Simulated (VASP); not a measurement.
# CmC2 (I4/mmm) in VASP: further runs

The runs below take CmC2 through relaxation of shape and atoms at fixed volume, single point, with PBE+U.

Program: VASP 6.6.1. These are calculated values, not measurements. Logs are shortened: lines on timing, memory, paths and dates and some standing lists are left out, and cuts for length are marked.

## Step 1: The cell of the first run

Symmetry: I4/mmm, No. 139, tetragonal system. The conventional cell has a = 3.973 Å, b = 3.973 Å, c = 6.516 Å, α = 90.00°, β = 90.00°, γ = 90.00°. Cm (site symmetry 4/mmm) has 10 C at 2.65 to 2.88 Å within 3.5 Å. C (site symmetry 4mm) has 1 C at 1.23 Å within 1.6 Å.

## Step 2: Relaxation of shape and atoms at fixed volume, PBE+U, collinear spin

Input file INCAR:

```
SYSTEM = CmC2
PREC     = Accurate       ! precision mode
ENCUT    = 600            ! plane-wave cutoff, eV
EDIFF    = 1E-7           ! SCF threshold, eV
ISMEAR   = 0              ! smearing method
SIGMA    = 0.05           ! smearing width, eV
LREAL    = .False.        ! projectors in reciprocal space
LASPH    = .True.         ! aspherical terms in the spheres
NELM     = 150            ! most SCF steps
ALGO     = Normal         ! electronic algorithm
ISIF     = 4              ! what is computed and relaxed
LWAVE    = .False.        ! write WAVECAR
LCHARG   = .False.        ! write CHGCAR
ISPIN    = 2              ! spin polarisation
MAGMOM   = 7.38 0 0       ! initial moments
LORBIT   = 11             ! projections on sites
LMAXMIX  = 6              ! l up to which the mixer works
LDAU     = .True.         ! DFT+U
LDAUTYPE = 2            
LDAUL    = 3 -1           ! shell
LDAUU    = 4 0            ! U, eV
LDAUJ    = 0 0          
LDAUPRINT= 1            
GGA      = PE             ! functional
IBRION   = 2              ! ionic algorithm
NSW      = 60             ! ionic steps
EDIFFG   = -0.04          ! ionic threshold
```

Input file KPOINTS:

```
Automatic mesh
0
Gamma
  6 6 6
  0 0 0
```

Input file POSCAR:

```
CmC2
1.0
   -1.9865352591      1.9865352591      3.2581220960
    1.9865352591     -1.9865352591      3.2581220960
    1.9865352591      1.9865352591     -3.2581220960
Cm C
1 2
Direct
    0.0000000000      0.0000000000      0.0000000000
    0.4060000000      0.4060000000      0.0000000000
    0.5940000000      0.5940000000      0.0000000000
```

Potentials or basis: VASP PAW PBE potentials, release 64 (Cm, C).

Launch:

```sh
$ cat potpaw_PBE.64/Cm/POTCAR potpaw_PBE.64/C/POTCAR > POTCAR
$ mpirun -np 1 vasp_std > vasp.out
```

OUTCAR:

```text
SYSTEM = CmC2
   PREC = Accurate
   ENCUT = 600
   EDIFF = 1E-7
   ISMEAR = 0
   LREAL = .False.
   LASPH = .True.
   NELM = 150
   ISIF = 4
   ISPIN = 2
   LORBIT = 11
   GGA = PE
   IBRION = 2
   NSW = 60
   EDIFFG = -0.04

 ion  position               nearest neighbor table
   1  0.000  0.000  0.000-   2 2.65   3 2.65
   2  0.406  0.406  0.000-   3 1.23   1 2.65
   3  0.594  0.594  0.000-   2 1.23   1 2.65

  LATTYP: Found a body centered tetragonal cell.
 ALAT       =     3.9730705182
 C/A-ratio  =     1.6401028278

  Lattice vectors:

 A1 = (  -1.9865352591,   1.9865352591,   3.2581220960)
 A2 = (   1.9865352591,  -1.9865352591,   3.2581220960)
 A3 = (   1.9865352591,   1.9865352591,  -3.2581220960)

Analysis of symmetry for initial positions (statically):
=====================================================================
 Subroutine PRICEL returns:
 Original cell was already a primitive cell.

 Routine SETGRP: Setting up the symmetry group for a
 body centered tetragonal supercell.

 Subroutine GETGRP returns: Found 16 space group operations
 (whereof 16 operations were pure point group operations)
 out of a pool of 16 trial point group operations.

The static configuration has the point symmetry D_4h.

Analysis of symmetry for dynamics (positions and initial velocities):
=====================================================================
 Subroutine PRICEL returns:
 Original cell was already a primitive cell.

 Routine SETGRP: Setting up the symmetry group for a
 body centered tetragonal supercell.

 Subroutine GETGRP returns: Found 16 space group operations
 (whereof 16 operations were pure point group operations)
 out of a pool of 16 trial point group operations.

The dynamic configuration has the point symmetry D_4h.

Analysis of structural, dynamic, and magnetic symmetry:
=====================================================================
 Subroutine PRICEL returns:
 Original cell was already a primitive cell.

 Routine SETGRP: Setting up the symmetry group for a
 body centered tetragonal supercell.

 Subroutine GETGRP returns: Found 16 space group operations
 (whereof 16 operations were pure point group operations)
 out of a pool of 16 trial point group operations.

The overall configuration has the point symmetry D_4h.

 Subroutine INISYM returns: Found 16 space group operations
 (whereof 16 operations are pure point group operations),
 and found     1 'primitive' translations

----------------------------------------------------------------------------------------

[... 137 lines left out ...]

--------------------------------------- Ionic step        1  -------------------------------------------

 number of electron      26.0000000 magnetization       7.2760572

 Free energy of the ion-electron system (eV)
  ---------------------------------------------------
  ext. energy  EPLUGINS =         0.00000000
  ---------------------------------------------------
  free energy    TOTEN  =       -35.30744980 eV

  energy without entropy =      -35.30584303  energy(sigma->0) =      -35.30664642

------------------------ aborting loop because EDIFF is reached ----------------------------------------

  FORCE on cell =-STRESS in cart. coord.  units (eV):
  Direction    XX          YY          ZZ          XY          YZ          ZX
  --------------------------------------------------------------------------------------
  -------------------------------------------------------------------------------------
  Total       -2.8147571     -2.8147571      3.5355101      0.0000000      0.0000000      0.0000000
  in kB      -87.6862708    -87.6862708    110.1394155      0.0000000      0.0000000      0.0000000
  external PRESSURE =     -21.7443754 kB  Pullay stress =       0.0000000 kB
[... 92 lines left out ...]
  FREE ENERGIE OF THE ION-ELECTRON SYSTEM (eV)
  ---------------------------------------------------
  free  energy   TOTEN  =       -34.3851606538 eV

  energy  without entropy=      -34.3832437778  energy(sigma->0) =      -34.38420222

[... 37 lines left out ...]
  o =  0.0067  v =  0.0000  0.0000  0.0000  0.0000  0.0000  0.0000  0.0000  0.0000 -1.0000  0.0000 -0.0000 -0.0000 -0.0000 -0.0000      0.0000  0.0000  0.0000  0.0000  0.0000  0.0000  0.0000  0.0000  0.0000  0.0000  0.0000  0.0000  0.0000  0.0000
  o =  0.0109  v =  0.0000  0.0000  0.0000  0.0000  0.0000  0.0000  0.0000  0.6914  0.0000 -0.7220  0.0000 -0.0189 -0.0000 -0.0181      0.0000  0.0000  0.0000  0.0000  0.0000  0.0000  0.0000  0.0000  0.0000  0.0000  0.0000  0.0000  0.0000  0.0000
  o =  0.0109  v =  0.0000  0.0000  0.0000  0.0000  0.0000  0.0000  0.0000 -0.0181  0.0000  0.0189  0.0000 -0.7220  0.0000 -0.6914      0.0000  0.0000  0.0000  0.0000  0.0000  0.0000  0.0000  0.0000  0.0000  0.0000  0.0000  0.0000  0.0000  0.0000
  o =  0.0311  v =  0.0000  0.0000  0.0000  0.0000  0.0000  0.0000  0.0000 -0.0000 -0.0000  0.0000  1.0000  0.0000 -0.0000  0.0000      0.0000  0.0000  0.0000  0.0000  0.0000  0.0000  0.0000  0.0000  0.0000  0.0000  0.0000  0.0000  0.0000  0.0000
  o =  0.9891  v =  0.0000  1.0000 -0.0000  0.0000 -0.0000  0.0000  0.0000  0.0000  0.0000  0.0000  0.0000  0.0000  0.0000  0.0000      0.0000  0.0000  0.0000  0.0000  0.0000  0.0000  0.0000  0.0000  0.0000  0.0000  0.0000  0.0000  0.0000  0.0000
  o =  0.9901  v =  0.3895  0.0000  0.9210  0.0000 -0.0000  0.0000  0.0000  0.0000  0.0000  0.0000  0.0000  0.0000  0.0000  0.0000      0.0000  0.0000  0.0000  0.0000  0.0000  0.0000  0.0000  0.0000  0.0000  0.0000  0.0000  0.0000  0.0000  0.0000
  o =  0.9901  v =  0.0000 -0.0000  0.0000  0.0000 -0.9210 -0.0000  0.3895  0.0000  0.0000  0.0000  0.0000  0.0000  0.0000  0.0000      0.0000  0.0000  0.0000  0.0000  0.0000  0.0000  0.0000  0.0000  0.0000  0.0000  0.0000  0.0000  0.0000  0.0000
  o =  0.9909  v =  0.0000  0.0000  0.0000 -0.0000  0.0000 -1.0000 -0.0000  0.0000  0.0000  0.0000  0.0000  0.0000  0.0000  0.0000      0.0000  0.0000  0.0000  0.0000  0.0000  0.0000  0.0000  0.0000  0.0000  0.0000  0.0000  0.0000  0.0000  0.0000
  o =  0.9933  v =  0.0000  0.0000  0.0000 -0.0000  0.3895 -0.0000  0.9210  0.0000  0.0000  0.0000  0.0000  0.0000  0.0000  0.0000      0.0000  0.0000  0.0000  0.0000  0.0000  0.0000  0.0000  0.0000  0.0000  0.0000  0.0000  0.0000  0.0000  0.0000
  o =  0.9933  v = -0.9210  0.0000  0.3895  0.0000 -0.0000  0.0000  0.0000  0.0000  0.0000  0.0000  0.0000  0.0000  0.0000  0.0000      0.0000  0.0000  0.0000  0.0000  0.0000  0.0000  0.0000  0.0000  0.0000  0.0000  0.0000  0.0000  0.0000  0.0000
  o =  0.9936  v =  0.0000 -0.0000 -0.0000  1.0000  0.0000 -0.0000  0.0000  0.0000  0.0000  0.0000  0.0000  0.0000  0.0000  0.0000      0.0000  0.0000  0.0000  0.0000  0.0000  0.0000  0.0000  0.0000  0.0000  0.0000  0.0000  0.0000  0.0000  0.0000

--------------------------------------- Ionic step       11  -------------------------------------------

 number of electron      26.0000000 magnetization       7.0888173

 Free energy of the ion-electron system (eV)
  ---------------------------------------------------
  ext. energy  EPLUGINS =         0.00000000
  ---------------------------------------------------
  free energy    TOTEN  =       -35.53364449 eV

  energy without entropy =      -35.53219672  energy(sigma->0) =      -35.53292061

 E-fermi :   7.5984     XC(G=0): -10.5293

 val. band max:        7.5802987432   @ k =  -0.1667   0.1667   0.1667
 cond. band min:       7.6128908255   @ k =   0.0000   0.0000   0.0000
 fundamental gap:      0.0325920823
 Fermi energy:         7.5983554340

 spin component 1

 k-point     1 :       0.0000    0.0000    0.0000
  band No.  band energies     occupation
      1     -45.1778      1.00000
      2     -14.9010      1.00000
      3     -14.9010      1.00000
      4     -14.6796      1.00000
      5      -7.7203      1.00000
      6       1.0623      1.00000
[... 1177 lines left out ...]
  FREE ENERGIE OF THE ION-ELECTRON SYSTEM (eV)
  ---------------------------------------------------
  free  energy   TOTEN  =       -35.5336444944 eV

  energy  without entropy=      -35.5321967170  energy(sigma->0) =      -35.53292061

 reached required accuracy - stopping structural energy minimisation

 total charge

# of ion       s       p       d       f       tot
--------------------------------------------------
    1        2.119   6.237   0.643   6.998  15.997
    2        0.913   1.544   0.000   0.000   2.458
    3        0.913   1.544   0.000   0.000   2.458
--------------------------------------------------
tot          3.946   9.326   0.643   6.998  20.912

 magnetization (x)

# of ion       s       p       d       f       tot
--------------------------------------------------
    1        0.017  -0.117   0.127   6.853   6.880
    2       -0.006  -0.023   0.000   0.000  -0.029
    3       -0.006  -0.023   0.000   0.000  -0.029
--------------------------------------------------
tot          0.006  -0.162   0.127   6.853   6.823
```

Wall time 12 min (1 thread of Intel Xeon Platinum 8259CL at 2.50GHz (Skylake/Cascade Lake), shared host); peak memory 0.31 GiB.

Results:

| Property | Result |
| --- | --- |
| Free energy | -35.5336 eV |
| Pressure after relaxing | -9.1 GPa |
| Net moment | 7.09 μB per cell |
| Site moments | Cm +6.88; C -0.03 μB |
| Valence electrons inside the program's atomic spheres | Cm 16.00; C 2.46 |

Final structure:
```xyz
3
Lattice="-1.9920 1.9920 3.2402 1.9920 -1.9920 3.2402 1.9920 1.9920 -3.2402" Properties=species:S:1:pos:R:3 pbc="T T T"
Cm    0.0000    0.0000    0.0000
C     0.0000    0.0000    2.5865
C     0.0000    0.0000    3.8939
```

Levels at points of the mesh, in eV from the Fermi level:
Spin up:
| k point | band 14 | band 15 | band 16 | band 17 | band 18 | band 19 | band 20 | band 21 |
| --- | --- | --- | --- | --- | --- | --- | --- | --- |
| (0.00, 0.00, 0.00) | -3.84 | -2.88 | -2.88 | -0.69 | -0.69 | 0.01 | 0.91 | 2.39 |
| (0.50, 0.00, 0.00) | -5.31 | -4.84 | -2.79 | 2.02 | 2.57 | 2.82 | 2.95 | 3.10 |
| (0.50, 0.50, 0.00) | -4.39 | -4.29 | -3.43 | -2.66 | 2.54 | 3.30 | 4.03 | 4.66 |
| (0.50, 0.50, 0.50) | -3.45 | -3.45 | -3.27 | -1.25 | 1.39 | 3.16 | 3.75 | 3.75 |
Spin down:
| k point | band 8 | band 9 | band 10 | band 11 | band 12 | band 13 |
| --- | --- | --- | --- | --- | --- | --- |
| (0.00, 0.00, 0.00) | -3.60 | -3.60 | -0.17 | -0.17 | 1.17 | 1.89 |
| (0.50, 0.00, 0.00) | -4.70 | -2.95 | 0.81 | 1.37 | 2.04 | 2.42 |
| (0.50, 0.50, 0.00) | -4.11 | -3.74 | -2.18 | 2.19 | 2.23 | 2.26 |
| (0.50, 0.50, 0.50) | -3.95 | -3.13 | -0.30 | 2.23 | 2.33 | 2.40 |

Eigenvalues of the final occupation matrices:
```csv
site,spin,trace,eigenvalues
site 1 f,1,6.94,0.99 0.99 0.99 0.99 0.99 0.99 0.99
site 1 f,2,0.07,0.00 0.00 0.01 0.01 0.01 0.01 0.03
```

Caveat: the magnetic or orbital state may not be the lowest; spin-orbit coupling is left out, which moves the levels of the heavy elements; the U is typed as a test and isn't derived for this compound.

## Step 3: Single point, PBE+U, collinear spin

This run uses another cell than the first one, of 15.40 Å³/atom.

Input file INCAR:

```
SYSTEM = CmC2
ALGO = Normal
EDIFF = 1E-6
ENCUT = 910
GGA = PE
GGA_COMPAT = .FALSE.
ISIF = 2
ISMEAR = 0
ISPIN = 2
LASPH = .TRUE.
LCHARG = .FALSE.
LDAU = .TRUE.
LDAUJ = 0 0
LDAUL = 3 -1
LDAUPRINT = 1
LDAUTYPE = 2
LDAUU = 4 0
LMAXMIX = 6
LORBIT = 11
LREAL = .FALSE.
LWAVE = .FALSE.
MAGMOM = 7.25 0 0
NBANDS = 24
NELM = 200
PREC = Accurate
SIGMA = 0.05
```

Input file KPOINTS:

```
k-points
0
G
  8 8 8
  0 0 0
```

Input file POSCAR:

```
CmC2
1.0
   -1.9036949563      1.9036949563      3.1875210602
    1.9036949563     -1.9036949563      3.1875210602
    1.9036949563      1.9036949563     -3.1875210602
Cm C
1 2
Direct
    0.0000000000      0.0000000000      0.0000000000
    0.3978780179      0.3978780179      0.0000000000
    0.6021219821      0.6021219821      0.0000000000
```

Potentials or basis: VASP PAW PBE potentials, release 64 (Cm, C_h).

Launch:

```sh
$ cat potpaw_PBE.64/Cm/POTCAR potpaw_PBE.64/C_h/POTCAR > POTCAR
$ mpirun -np 1 vasp_std > vasp.out
```

Run time: 6.1 min. Hardware: 1 thread of Intel Xeon Platinum 8259CL at 2.50GHz (Skylake/Cascade Lake), shared host; peak memory 0.51 GiB.

The run converged. Its results:

- Free energy: -35.7701 eV
- Pressure: -1.5 GPa
- Largest force: 0.006 eV/Å
- Net moment: 7.05 μB per cell
- Site moments: Cm +6.87; C -0.02 μB
- Valence electrons inside the program's atomic spheres: Cm 16.12; C 1.43

Forces in eV/Å, atoms in the order of the input:
```
Cm   0.000  0.000  0.000
C    0.000  0.000 -0.006
C    0.000  0.000  0.006
```

Stress tensor (GPa, compression positive):
```
-1.60  0.00  0.00
 0.00 -1.60  0.00
 0.00  0.00 -1.34
```

Levels at points of the mesh, in eV from the Fermi level:
Spin up:
```tsv
k point	band 15	band 16	band 17	band 18	band 19	band 20
(0.00, 0.00, 0.00)	-2.42	-2.42	-0.65	-0.65	0.00	1.65
(0.50, 0.00, 0.00)	-4.79	-2.52	2.30	3.11	3.23	3.52
(0.50, 0.50, 0.00)	-3.81	-3.06	-2.92	2.49	4.23	5.19
(0.50, 0.50, 0.50)	-2.99	-2.99	-1.31	2.31	3.79	3.91
```
Spin down:
```csv
k point,band 5,band 6,band 7,band 8,band 9,band 10,band 11,band 12,band 13,band 14
"(0.00, 0.00, 0.00)",-15.46,-5.68,-5.23,-3.45,-3.45,-0.15,-0.15,1.20,2.27,2.71
"(0.50, 0.00, 0.00)",-14.19,-7.47,-5.42,-4.81,-2.75,0.93,1.53,2.43,2.92,2.99
"(0.50, 0.50, 0.00)",-15.13,-5.55,-4.23,-4.01,-3.48,-2.44,2.59,2.65,2.72,2.86
"(0.50, 0.50, 0.50)",-15.16,-6.27,-3.78,-3.78,-2.87,-0.30,2.66,2.78,2.83,2.83
```

Eigenvalues of the final occupation matrices:
```csv
site,spin,trace,eigenvalues
site 1 f,1,6.93,0.99 0.99 0.99 0.99 0.99 0.99 0.99
site 1 f,2,0.09,0.01 0.01 0.01 0.01 0.01 0.01 0.03
```

Caveat: the magnetic or orbital state may not be the lowest; the cutoff is under 1.25 times the usual one of these potentials, so pressure, stress and relaxed cells hold a basis-set (Pulay) error; spin-orbit coupling is left out, which moves the levels of the heavy elements; the U is typed as a test and isn't derived for this compound.

## Step 4: Relaxation of shape and atoms at fixed volume, PBE+U, collinear spin

This run uses another cell than the first one, of 15.28 Å³/atom.

Input file INCAR:

```
SYSTEM = CmC2
PREC = Accurate ; ENCUT = 600
EDIFF = 1E-6 ; ISMEAR = 0
SIGMA = 0.05 ; LREAL = .False.
LASPH = .True. ; NELM = 150
ALGO = Normal ; ISIF = 4
LWAVE = .False. ; LCHARG = .False.
ISPIN = 2 ; MAGMOM = 7.22 0 0
LORBIT = 11 ; LMAXMIX = 6
LDAU = .True. ; LDAUTYPE = 2
LDAUL = 3 -1 ; LDAUU = 4 0
LDAUJ = 0 0 ; LDAUPRINT = 1
GGA = PE ; IBRION = 2
NSW = 60 ; EDIFFG = -0.01
```

Input file KPOINTS:

```
regular mesh
0
Gamma
  10 10 10
  0 0 0
```

Input file POSCAR:

```
CmC2
1.0
   -1.8975734410      1.8975734410      3.1828242540
    1.8975734410     -1.8975734410      3.1828242540
    1.8975734410      1.8975734410     -3.1828242540
Cm C
1 2
Direct
    0.0000000000      0.0000000000      0.0000000000
    0.3977514224      0.3977514224      0.0000000000
    0.6022485776      0.6022485776      0.0000000000
```

Potentials or basis: VASP PAW PBE potentials, release 64 (Cm, C).

Launch:

```sh
$ cat potpaw_PBE.64/Cm/POTCAR potpaw_PBE.64/C/POTCAR > POTCAR
$ mpirun -np 1 vasp_std > vasp.out
```

Wall time 18 min (1 thread of AMD EPYC 7R43 (Zen 3), shared host); peak memory 0.38 GiB.

It converged, with:

* Free energy: -35.7386 eV
* Energy gained by relaxing: 0.1 meV/atom
* Ionic steps: 3
* Pressure after relaxing: -0.9 GPa
* Net moment: 7.00 μB per cell
* Site moments: Cm +6.85; C -0.04 μB
* Valence electrons inside the program's atomic spheres: Cm 16.13; C 2.49

The path:
```csv
step,energy change (eV),largest force (eV/Å),pressure (GPa),volume (Å³)
1,0.0000,0.1709,-0.70,45.84
2,0.0074,0.8917,-2.18,45.84
3,-0.0002,0.0007,-0.91,45.84
```

Final structure:
```cif
data_structure
_symmetry_space_group_name_H-M 'P 1'
_symmetry_Int_Tables_number 1
_cell_length_a 4.1638
_cell_length_b 4.1638
_cell_length_c 4.1638
_cell_angle_alpha 125.787
_cell_angle_beta 125.787
_cell_angle_gamma 80.238
_cell_volume 45.84
loop_
_atom_site_label
_atom_site_type_symbol
_atom_site_fract_x
_atom_site_fract_y
_atom_site_fract_z
_atom_site_occupancy
Cm1 Cm 0.00000 0.00000 0.00000 1
C1 C 0.39755 0.39755 0.00000 1
C2 C 0.60245 0.60245 0.00000 1
```

Levels at points of the mesh, in eV from the Fermi level:
Spin up:
| k point | band 15 | band 16 | band 17 | band 18 | band 19 | band 20 |
| --- | --- | --- | --- | --- | --- | --- |
| (0.00, 0.00, 0.00) | -2.35 | -2.35 | -0.63 | -0.63 | 0.03 | 1.74 |
| (0.50, 0.00, 0.00) | -4.72 | -2.46 | 2.34 | 3.18 | 3.26 | 3.61 |
| (0.50, 0.50, 0.00) | -3.73 | -2.99 | -2.92 | 2.51 | 4.33 | 5.31 |
| (0.50, 0.50, 0.50) | -2.92 | -2.92 | -1.27 | 2.42 | 3.86 | 3.94 |
Spin down:
```csv
k point,band 6,band 7,band 8,band 9,band 10,band 11,band 12,band 13
"(0.00, 0.00, 0.00)",-5.67,-5.21,-3.41,-3.41,-0.15,-0.15,1.20,2.30
"(0.50, 0.00, 0.00)",-7.47,-5.41,-4.80,-2.71,0.94,1.54,2.47,2.98
"(0.50, 0.50, 0.00)",-5.53,-4.19,-3.98,-3.43,-2.47,2.63,2.70,2.77
"(0.50, 0.50, 0.50)",-6.24,-3.75,-3.75,-2.83,-0.31,2.70,2.83,2.88
```

Eigenvalues of the final occupation matrices:
```csv
site,spin,trace,eigenvalues
site 1 f,1,6.93,0.99 0.99 0.99 0.99 0.99 0.99 0.99
site 1 f,2,0.09,0.01 0.01 0.01 0.01 0.01 0.01 0.04
```

Caveat: the magnetic or orbital state may not be the lowest; spin-orbit coupling is left out, which moves the levels of the heavy elements; the U is typed as a test and isn't derived for this compound.

## Step 5: Overview

| task | potentials or basis | cell | k mesh | cutoff (eV) | gap on the mesh (eV) | pressure (GPa) | moment (μB) |
| --- | --- | --- | --- | --- | --- | --- | --- |
| relaxation of shape and atoms at fixed volume | VASP PAW PBE potentials, release 64 (Cm, C) | relaxed from a = 4.302 Å, angles 125.0, 125.0, 81.5°, 3 atoms, atomic positions A | 6 × 6 × 6 | 600 | none | -9.1 | 7.09 |
| single point | VASP PAW PBE potentials, release 64 (Cm, C_h) | a = 4.172 Å, angles 125.7, 125.7, 80.4°, 3 atoms, atomic positions B | 8 × 8 × 8 | 910 | none | -1.5 | 7.05 |
| relaxation of shape and atoms at fixed volume | VASP PAW PBE potentials, release 64 (Cm, C) | relaxed from a = 4.163 Å, angles 125.8, 125.8, 80.3°, 3 atoms, atomic positions C | 10 × 10 × 10 | 600 | none | -0.9 | 7.00 |

Alike in all rows: level PBE+U; spin collinear; Cm f U = 4.0 eV; smearing gaussian 0.05 eV.

Caveats: the magnetic or orbital state may not be the lowest; spin-orbit coupling is left out, which moves the levels of the heavy elements; the U is typed as a test and isn't derived for this compound; the cutoff is under 1.25 times the usual one of these potentials, so pressure, stress and relaxed cells hold a basis-set (Pulay) error (at least some runs).

Total energies depend on the potentials used, so only differences within one code and one set of settings carry meaning.

The gap in the log of VASP goes by the Fermi energy; the results here count the filled bands.